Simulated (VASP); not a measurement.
Here is a VASP 6.6.1 calculation.

File INCAR:

```
SYSTEM = TePb
PREC = Accurate
ENCUT = 600
EDIFF = 1E-8
ISMEAR = 0
SIGMA = 0.01
LREAL = .FALSE.
LASPH = .TRUE.
NELM = 100
ALGO = Normal
ISIF = 3
LWAVE = .FALSE.
LCHARG = .FALSE.
GGA = CA
NBANDS = 17
IBRION = 6
NFREE = 2
POTIM = 0.015
NSW = 1
```

The input KPOINTS:

```
Automatic mesh
0
G
  6 6 6
  0 0 0
```

The input POSCAR:

```
TePb
1.0
    0.0000000000      3.1702394901      3.1702394901
    3.1702394901      0.0000000000      3.1702394901
    3.1702394901      3.1702394901      0.0000000000
Te Pb
1 1
Direct
    0.5000000000      0.5000000000      0.5000000000
    0.0000000000      0.0000000000      0.0000000000
```

Potentials or basis: VASP PAW LDA potentials, release 64 (Te, Pb_d).

Command:

```sh
$ cat potpaw_LDA.64/Te/POTCAR potpaw_LDA.64/Pb_d/POTCAR > POTCAR
$ mpirun -np 1 vasp_std > vasp.out
```

Task: Estimate the elastic constants C11, C12, C44.

Result: 151, 6, 16 GPa.

Task: What does it give for the Voigt bulk modulus?

Result: 55 GPa.

Task: Predict the highest phonon frequency at Γ, LO-TO splitting left out.

Result: 44 cm⁻¹.

Elastic tensor in Voigt notation (GPa, in the Cartesian axes of the cell as first typed):
```
151   6   6   0   0   0
  6 151   6   0   0   0
  6   6 151   0   0   0
  0   0   0  16   0   0
  0   0   0   0  16   0
  0   0   0   0   0  16
```

On the elastic constants: the cell is under a pressure of 1.1 GPa, the mean of the first three numbers on the first "in kB" line of OUTCAR. By the convention of its IBRION = 6 tables, VASP leaves the pressure out of the nine constants of the upper-left block (C11, C12, …, C33). The slopes of stress against strain, which give the moduli and decide stability, include it. So 1.1 GPa was added to those nine, and the others, such as C44, are unchanged. That makes C11 151 GPa in place of 150, and the Voigt bulk modulus 55 GPa in place of 53.

Caveat: the cell is under stress, which shifts elastic constants.

The LDA elastic-constant run behind this (2 atoms in its input) took 5.4 min on one MPI rank of Intel Xeon 6975P-C (Granite Rapids). The host was shared with other jobs.
